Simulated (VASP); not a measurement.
# BN (I-4m2) in VASP: further runs

Runs on BN. Level: LDA. Tasks: single point, relaxation of the atoms.

All numbers are computed with VASP 6.6.1; they aren't measurements. Logs are shortened: lines on timing, memory, paths and dates and some standing lists are left out, and cuts for length are marked.

## Step 1: The cell of the first run

The structure is tetragonal, space group I-4m2 (No. 119). Conventional cell: a = 2.506 Å, b = 2.506 Å, c = 3.596 Å, α = 90.00°, β = 90.00°, γ = 90.00°. B (site symmetry -4m2) has 4 N at 1.54 Å within 2.1 Å. N (site symmetry -4m2) has 4 B at 1.54 Å within 2.1 Å.

## Step 2: Single point, LDA

INCAR

```
PREC = Accurate ; ENCUT = 600
EDIFF = 1E-6 ; ISMEAR = 0
SIGMA = 0.01 ; LREAL = F
LASPH = T ; NELM = 120
ALGO = Normal ; ISIF = 2
LWAVE = F ; LCHARG = F
NBANDS = 11 ; GGA_COMPAT = F
```

KPOINTS

```
regular mesh
0
Gamma
  10 10 10
```

POSCAR

```
BN
1.0
    0.0000000000      1.7720054277      1.7981626230
    1.7720054277      0.0000000000      1.7981626230
    1.7720054277      1.7720054277      0.0000000000
B N
1 1
Direct
    0.0000000000      0.0000000000      0.0000000000
    0.2500000000      0.2500000000      0.2500000000
```

Potentials or basis: VASP PAW LDA potentials, release 64 (B, N).

Run with:

```sh
$ cat potpaw_LDA.64/B/POTCAR potpaw_LDA.64/N/POTCAR > POTCAR
$ mpirun -np 1 vasp_std > vasp.out
```

OUTCAR:

```text
PREC = Accurate
   ENCUT = 600
   EDIFF = 1E-6
   ISMEAR = 0
   LREAL = F
   LASPH = T
   NELM = 120
   ISIF = 2

 ion  position               nearest neighbor table
   1  0.000  0.000  0.000-   2 1.54   2 1.54   2 1.54   2 1.54
   2  0.250  0.250  0.250-   1 1.54   1 1.54   1 1.54   1 1.54

  LATTYP: Found a body centered tetragonal cell.
 ALAT       =     2.5059941085
 C/A-ratio  =     1.4350892661

  Lattice vectors:

 A1 = (  -1.7720054277,   0.0000000000,   1.7981626230)
 A2 = (   1.7720054277,   0.0000000000,   1.7981626230)
 A3 = (   0.0000000000,   1.7720054277,  -1.7981626230)

Analysis of symmetry for initial positions (statically):
=====================================================================
 Subroutine PRICEL returns:
 Original cell was already a primitive cell.

 Routine SETGRP: Setting up the symmetry group for a
 body centered tetragonal supercell.

 Subroutine GETGRP returns: Found  8 space group operations
 (whereof  8 operations were pure point group operations)
 out of a pool of 16 trial point group operations.

The static configuration has the point symmetry D_2d.

Analysis of symmetry for dynamics (positions and initial velocities):
=====================================================================
 Subroutine PRICEL returns:
 Original cell was already a primitive cell.

 Routine SETGRP: Setting up the symmetry group for a
 body centered tetragonal supercell.

 Subroutine GETGRP returns: Found  8 space group operations
 (whereof  8 operations were pure point group operations)
 out of a pool of 16 trial point group operations.

The dynamic configuration has the point symmetry D_2d.

 Subroutine INISYM returns: Found  8 space group operations
 (whereof  8 operations are pure point group operations),
 and found     1 'primitive' translations

----------------------------------------------------------------------------------------

                                     Primitive cell

  volume of cell :      11.2925

  direct lattice vectors                    reciprocal lattice vectors
     0.000000000  1.772005428  1.798162623    -0.282166179  0.282166179  0.278061613
     1.772005428  0.000000000  1.798162623     0.282166179 -0.282166179  0.278061613
     1.772005428  1.772005428  0.000000000     0.282166179  0.282166179 -0.278061613

  length of vectors
     2.524557794  2.524557794  2.505994108     0.486367932  0.486367932  0.486367932

  position of ions in fractional coordinates (direct lattice)
     0.000000000  0.000000000  0.000000000
     0.250000000  0.250000000  0.250000000

[... 86 lines left out ...]
   PSTRESS=    0.0 pullay stress
   NELECT =       8.0000    total number of electrons
   NUPDOWN=      -1.0000    fix difference up-down
   EMIN   =  10.00;   EMAX   =-10.00  energy-range for DOS
   EFERMI =   0.00;   METHOD = LEGACY
   ISMEAR =     0;   SIGMA  =   0.01  broadening in eV -4-tet -1-fermi 0-gaus
   EFERMI_NEDOS =   21; number of points for ismear=-14 and -15
   IALGO  =     38    algorithm
   IMIX   =      4    mixing-type and parameters
     AMIX     =   0.40;   BMIX     =  1.00
     AMIX_MAG =   1.60;   BMIX_MAG =  1.00
  volume/ion in A,a.u.               =       5.65        38.10
  Fermi-wavevector in a.u.,A,eV,Ry     =   1.459403  2.757871 28.978453  2.129856
  Thomas-Fermi vector in A             =   2.575974
   LORBIT       =      0    0 simple, 1 ext, 2 COOP (PROOUT), +10 PAW based schemes
   GGA     = CA    functional components
   LHFCALC =     F    Hartree Fock is set to
   AEXX    =    0.0000 exact exchange contribution
   IVDW    =     0    specifies the selected vdW correction
   LEPSILON=     F    determine dielectric tensor
   LRPA    =     F    only Hartree local field effects (RPA)
 non-spin polarized calculation
 Gauss-broadening in eV      SIGMA  =   0.01
  energy-cutoff  :      600.00
  volume of cell :       11.29
 maximum number of plane-waves:       388
   NGX =  9   NGY =  9   NGZ =  9

 number of electron       7.9999999 magnetization

 Free energy of the ion-electron system (eV)
  ---------------------------------------------------
  ext. energy  EPLUGINS =         0.00000000
  ---------------------------------------------------
  free energy    TOTEN  =       -19.40782765 eV

  energy without entropy =      -19.40782765  energy(sigma->0) =      -19.40782765

 E-fermi :   8.2139     XC(G=0): -13.3219

 val. band max:        8.0116692760   @ k =   0.0000   0.0000   0.0000
 cond. band min:      12.2674029724   @ k =   0.5000   0.0000   0.5000
 fundamental gap:      4.2557336964
 Fermi energy:         8.2138516573

 k-point     1 :       0.0000    0.0000    0.0000
  band No.  band energies     occupation
      1     -12.6259      2.00000
      2       7.8576      2.00000
      3       8.0117      2.00000
      4       8.0117      2.00000
      5      16.8224      0.00000
      6      16.8224      0.00000
      7      16.9273      0.00000
      8      19.1364      0.00000
      9      33.3075      0.00000
     10      35.8796      0.00000
     11      36.1302      0.00000
[... 309 lines left out ...]
 k-point    24 :       0.4000    0.3000    0.0000
  band No.  band energies     occupation
      1      -8.7388      2.00000
      2       0.9887      2.00000
      3       3.2721      2.00000
      4       3.8024      2.00000
      5      14.2278      0.00000
      6      18.9757      0.00000
      7      23.8373      0.00000
      8      23.8999      0.00000
      9      27.9260      0.00000
     10      35.6025      0.00000
     11      40.5235      0.00000

 [... further k-points ...]

------------------------ aborting loop because EDIFF is reached ----------------------------------------

  FORCE on cell =-STRESS in cart. coord.  units (eV):
  Direction    XX          YY          ZZ          XY          YZ          ZX
  --------------------------------------------------------------------------------------
  -------------------------------------------------------------------------------------
  Total        0.7535555      0.7535555      0.0768707      0.0000000      0.0000000     -0.0000000
  in kB      106.9145353    106.9145353     10.9064188      0.0000000      0.0000000     -0.0000000
  external PRESSURE =      74.9118298 kB  Pullay stress =       0.0000000 kB

 VOLUME and BASIS-vectors are now :
 -----------------------------------------------------------------------------
  energy-cutoff  :      600.00
  volume of cell :       11.29
      direct lattice vectors                 reciprocal lattice vectors
     0.000000000  1.772005428  1.798162623    -0.282166179  0.282166179  0.278061613
     1.772005428  0.000000000  1.798162623     0.282166179 -0.282166179  0.278061613
     1.772005428  1.772005428  0.000000000     0.282166179  0.282166179 -0.278061613

 POSITION                                       TOTAL-FORCE (eV/Angst)
 -----------------------------------------------------------------------------------
      0.00000      0.00000      0.00000         0.000000      0.000000      0.000000
      0.88600      0.88600      0.89908        -0.000000     -0.000000     -0.000000
 -----------------------------------------------------------------------------------
    total drift:                                0.000000      0.000000     -0.000001

  FREE ENERGIE OF THE ION-ELECTRON SYSTEM (eV)
  ---------------------------------------------------
  free  energy   TOTEN  =       -19.4078276494 eV

  energy  without entropy=      -19.4078276494  energy(sigma->0) =      -19.40782765
```

OSZICAR:

```text
N       E                     dE             d eps       ncg     rms          rms(c)
DAV:   1     0.112777047971E+02    0.11278E+02   -0.53936E+03  2308   0.811E+02
DAV:   2    -0.200961423539E+02   -0.31374E+02   -0.30263E+02  2624   0.166E+02
DAV:   3    -0.206228929763E+02   -0.52675E+00   -0.52586E+00  2643   0.180E+01
DAV:   4    -0.206234302733E+02   -0.53730E-03   -0.53729E-03  2364   0.725E-01
DAV:   5    -0.206234307559E+02   -0.48261E-06   -0.48262E-06  2589   0.207E-02    0.674E+00
DAV:   6    -0.195659990135E+02    0.10574E+01   -0.32037E+00  2256   0.104E+01    0.321E+00
DAV:   7    -0.194408096263E+02    0.12519E+00   -0.10399E-01  2532   0.263E+00    0.181E+00
DAV:   8    -0.194079907464E+02    0.32819E-01   -0.46701E-02  2505   0.148E+00    0.196E-01
DAV:   9    -0.194078432122E+02    0.14753E-03   -0.89081E-04  2445   0.268E-01    0.844E-02
DAV:  10    -0.194078271950E+02    0.16017E-04   -0.43447E-05  2517   0.614E-02    0.147E-02
DAV:  11    -0.194078276494E+02   -0.45447E-06   -0.11395E-06  1619   0.779E-03
   1 F= -.19407828E+02 E0= -.19407828E+02  d E =0.000000E+00
```

stdout:

```text
POSCAR found type information on POSCAR B N
 POSCAR found :  2 types and       2 ions
 scaLAPACK will be used
 LDA part: xc-table for (Slater(with rela. corr.)+CA(PZ))
 , standard interpolation
 POSCAR, INCAR and KPOINTS ok, starting setup
 FFT: planning ... GRIDC
 FFT: planning ... GRID_SOFT
 FFT: planning ... GRID
 WAVECAR not read
 entering main loop
```

Wall time 13 s (1 thread of Intel Xeon 8481C, shared host); peak memory 0.12 GiB.

Results:

```yaml
Free_energy: -19.4078 eV
Pressure: 7.5 GPa
Band_gap_on_the_k_mesh: 4.26 eV (least direct gap 8.81 eV)
```

Caveat: the stress differs along the axes, from 1 to 11 GPa. A k mesh can miss the band edges.

## Step 3: Relaxation of the atoms, LDA (strained cell)

INCAR

```
SYSTEM = BN
PREC = Accurate
ENCUT = 520
EDIFF = 1E-7
ISMEAR = 0
SIGMA = 0.02
LREAL = .False.
LASPH = .True.
NELM = 120
ALGO = Normal
ISIF = 2
LWAVE = .False.
LCHARG = .False.
IBRION = 2
NSW = 60
EDIFFG = -0.002
GGA_COMPAT = .False.
NELMIN = 4
```

KPOINTS

```
regular mesh
0
Gamma
  10 10 10
  0 0 0
```

POSCAR

```
BN
1.0
    0.0000000000      1.7720054277      1.7862965569
    1.7720054277      0.0000000000      1.7862965569
    1.7720054277      1.7720054277      0.0000000000
B N
1 1
Direct
    0.0000000000      0.0000000000      0.0000000000
    0.2500000000      0.2500000000      0.2500000000
```

Potentials or basis: VASP PAW LDA potentials, release 64 (B, N).

Run with:

```sh
$ cat potpaw_LDA.64/B/POTCAR potpaw_LDA.64/N/POTCAR > POTCAR
$ mpirun -np 1 vasp_std > vasp.out
```

It took 7.4 s on 1 thread of Intel Xeon 8481C, shared host; peak memory 0.12 GiB.

The run converged. Its results:

* Free energy: -19.4032 eV
* Pressure after relaxing: 10.6 GPa
* Band gap on the k mesh: 4.33 eV (least direct gap 8.88 eV)

Stress tensor (GPa, compression positive):
```
12.36  0.00  0.00
 0.00 12.36  0.00
 0.00  0.00  7.12
```

Final structure:
```yaml
crystal:
  lattice:
    - [0.00000, 1.77201, 1.78630]
    - [1.77201, 0.00000, 1.78630]
    - [1.77201, 1.77201, 0.00000]
  atoms:
    - { symbol: B, position: [0.00000, 0.00000, 0.00000] }
    - { symbol: N, position: [0.25000, 0.25000, 0.25000] }
```

Levels at points of the mesh, in eV from the valence-band top:
```
           k point  band 1  band 2  band 3  band 4  band 5  band 6  band 7  band 8
(0.00, 0.00, 0.00)  -20.69   -0.08    0.00    0.00    8.88    8.88    8.94   11.26
(0.50, 0.00, 0.00)  -16.16  -11.22   -2.14   -2.01   10.66   10.87   10.97   15.51
(0.50, 0.50, 0.00)  -14.78   -9.34   -5.14   -5.14    4.47    9.54   18.45   18.45
(0.50, 0.00, 0.50)  -14.68   -9.21   -5.25   -5.25    4.33    9.34   18.41   18.54
```

Caveat: the cell differs from its parent crystal (strained cell).
